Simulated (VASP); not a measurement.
## Ti23O48 (a cell with a defect): single point with PBEsol

Ti23O48 (a cell with a defect):

```
CELL_PARAMETERS angstrom
9.18283 0.00000 0.00000
0.00000 9.18283 0.00000
0.00000 0.00000 8.81661
ATOMIC_POSITIONS crystal
Ti 0.00026 0.00014 0.99915
Ti 0.00001 0.00062 0.33231
Ti 0.99975 0.00086 0.66556
Ti 0.99947 0.50034 0.99933
Ti 0.99948 0.50039 0.33308
Ti 0.99922 0.49894 0.66682
Ti 0.49922 0.00024 0.99913
Ti 0.49958 0.00047 0.33290
Ti 0.49929 0.99898 0.66666
Ti 0.49993 0.49992 0.01177
Ti 0.50006 0.50118 0.65452
Ti 0.25536 0.25646 0.17205
Ti 0.25618 0.25634 0.49543
Ti 0.24642 0.24666 0.83346
Ti 0.25575 0.74513 0.16665
Ti 0.25432 0.74467 0.49970
Ti 0.25427 0.74438 0.83308
Ti 0.74503 0.25588 0.16652
Ti 0.74364 0.25534 0.49972
Ti 0.74387 0.25480 0.83321
Ti 0.74374 0.74486 0.17059
Ti 0.74455 0.74475 0.49389
Ti 0.75384 0.75403 0.83255
O 0.15240 0.15291 0.99814
O 0.15141 0.15195 0.33313
O 0.15250 0.15305 0.66797
O 0.14583 0.65536 0.99779
O 0.15048 0.65257 0.33297
O 0.14576 0.65552 0.66854
O 0.65490 0.14637 0.99779
O 0.65201 0.15105 0.33295
O 0.65501 0.14631 0.66845
O 0.65290 0.65341 0.99919
O 0.65750 0.65812 0.33293
O 0.65294 0.65352 0.66701
O 0.34700 0.34755 0.99925
O 0.34245 0.34297 0.33324
O 0.34702 0.34765 0.66710
O 0.34483 0.85448 0.99774
O 0.34776 0.84981 0.33326
O 0.34493 0.85446 0.66849
O 0.85401 0.34534 0.99770
O 0.84922 0.34832 0.33329
O 0.85391 0.34543 0.66849
O 0.84743 0.84798 0.99835
O 0.84858 0.84911 0.33322
O 0.84761 0.84820 0.66823
O 0.09818 0.40424 0.16661
O 0.09826 0.40427 0.49966
O 0.10012 0.40539 0.83319
O 0.09702 0.90346 0.16566
O 0.09705 0.90347 0.50065
O 0.09747 0.90311 0.83317
O 0.60697 0.39369 0.14676
O 0.60667 0.39370 0.51953
O 0.59986 0.40044 0.83320
O 0.59605 0.90217 0.16660
O 0.59617 0.90215 0.49972
O 0.59493 0.90018 0.83322
O 0.40364 0.09880 0.16657
O 0.40375 0.09880 0.49973
O 0.40491 0.10069 0.83309
O 0.39321 0.60730 0.14671
O 0.39291 0.60736 0.51959
O 0.39997 0.60052 0.83310
O 0.90300 0.09753 0.16566
O 0.90299 0.09758 0.50057
O 0.90257 0.09790 0.83318
O 0.90151 0.59663 0.16662
O 0.90164 0.59672 0.49982
O 0.89965 0.59549 0.83314
```

| Property | Result |
| --- | --- |
| Program | VASP 6.6.1 |
| Task | single point |
| Functional | PBEsol |
| Potentials or basis | VASP PAW PBE potentials, release 64 (Ti_sv, O) |
| Cutoff | 520 eV |
| k mesh | 1 × 1 × 1, shifted |
| Occupations | fermi-dirac, width 0.05 eV |
| Spin | no spin polarisation |
| Dipole correction | no |
| Charge | -4 |
| Further INCAR settings | LREAL = Auto; ALGO = Normal; EDIFF = 1e-06; NBANDS = 323; ISYM = 0; NELECT = 568.0 |

The largest force is 0.114 eV/Å.

Forces on the atoms (eV/Å):
```
Ti  -0.006  0.003  0.009
Ti   0.000 -0.004 -0.007
Ti   0.006 -0.011 -0.025
Ti  -0.002 -0.004 -0.003
Ti   0.005 -0.001 -0.012
Ti   0.002  0.012  0.011
Ti   0.001 -0.002  0.002
Ti   0.003 -0.002 -0.012
Ti   0.001  0.015  0.012
Ti   0.002  0.014 -0.080
Ti   0.002 -0.011  0.061
Ti  -0.023 -0.029 -0.073
Ti  -0.037 -0.033  0.061
Ti   0.007  0.011  0.009
Ti  -0.063  0.056 -0.025
Ti  -0.050  0.059  0.016
Ti  -0.026  0.037  0.004
Ti   0.055 -0.064 -0.017
Ti   0.060 -0.048  0.023
Ti   0.032 -0.021 -0.005
Ti   0.024  0.020 -0.054
Ti   0.031  0.040  0.103
Ti  -0.014 -0.011  0.004
O   -0.010 -0.011  0.023
O   -0.011 -0.011  0.006
O   -0.015 -0.014 -0.012
O   -0.010 -0.003  0.007
O   -0.022 -0.020  0.004
O   -0.017 -0.015  0.003
O   -0.008 -0.015  0.009
O   -0.019 -0.020  0.003
O   -0.016 -0.019  0.007
O   -0.030 -0.029 -0.042
O   -0.072 -0.071 -0.001
O   -0.022 -0.023  0.031
O    0.021  0.021 -0.030
O    0.073  0.075  0.005
O    0.029  0.028  0.042
O    0.013  0.016  0.000
O    0.018  0.020  0.002
O    0.003  0.010  0.000
O    0.013  0.013  0.000
O    0.023  0.018 -0.001
O    0.012  0.004  0.000
O    0.013  0.010  0.010
O    0.009  0.011 -0.006
O    0.007  0.006 -0.025
O    0.026 -0.006  0.006
O    0.028 -0.011 -0.006
O    0.001 -0.030 -0.001
O    0.035 -0.037  0.023
O    0.033 -0.032 -0.022
O    0.025 -0.029 -0.004
O   -0.035  0.031  0.066
O   -0.041  0.044 -0.061
O   -0.024  0.024  0.000
O    0.008 -0.025 -0.001
O    0.011 -0.029 -0.013
O    0.031  0.000  0.000
O   -0.010  0.029  0.004
O   -0.003  0.024 -0.002
O   -0.029 -0.003 -0.005
O    0.040 -0.042  0.061
O    0.037 -0.031 -0.072
O    0.024 -0.029  0.002
O   -0.039  0.037  0.020
O   -0.036  0.036 -0.022
O   -0.029  0.030  0.000
O   -0.026  0.012 -0.002
O   -0.025  0.003 -0.009
O    0.006  0.026  0.001
```

Levels at points of the mesh, in eV from the Fermi level:
```
           k point  band 280  band 281  band 282  band 283  band 284  band 285  band 286  band 287  band 288  band 289
(0.25, 0.25, 0.25)     -1.50     -1.40     -1.36     -1.33     -1.02      1.02      1.09      1.24      1.34      1.37
```

Run time: 46 min on 1 thread of Intel Xeon 8259CL (shared host), peak memory 1.1 GiB.

Caveat: the cell carries a net charge on a neutralising background, which shifts energy and pressure; the cell is charged against a uniform background, so pressure and absolute levels hang on convention; the PAW data sets were made with another functional, which shifts forces and pressure a little.
